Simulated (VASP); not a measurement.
Cd:

```
Cd
1.0
     0.00000    2.62123    2.62123
     2.62123    0.00000    2.62123
     2.62123    2.62123    0.00000
Cd
1
Cartesian
  0.0000 0.0000 0.0000
```

This cell differs from its parent crystal: Hg replaced by Cd, lengths x 1.055, strained.

Base run:

- Program: VASP 6.6.1
- Functional: PBE
- Potentials or basis: VASP PAW PBE potentials, release 64 (Cd)
- Cutoff: 500 eV
- k mesh: 6 × 6 × 6
- Occupations: gaussian, width 0.1 eV
- Spin: no spin polarisation

Its results: band gap on the k mesh zero (bands 6 and 7 overlap by 0.83 eV); pressure -2.7 GPa.

The run is repeated on the same cell with these changes: k mesh from 6 × 6 × 6 to 14 × 14 × 14. What comes out?

Band gap on the k mesh zero (bands 6 and 7 overlap by 0.91 eV); pressure -3.6 GPa.

Caveats: the cell stands under tension (at least some runs).

Of two timed runs behind this (PBE single point), the shorter took 12 s of wall time and the longer 54 s, on one MPI rank of Intel Xeon 8259CL. Launch command: `mpirun -np 1 vasp_std > vasp.out`. The hosts were shared with other jobs.
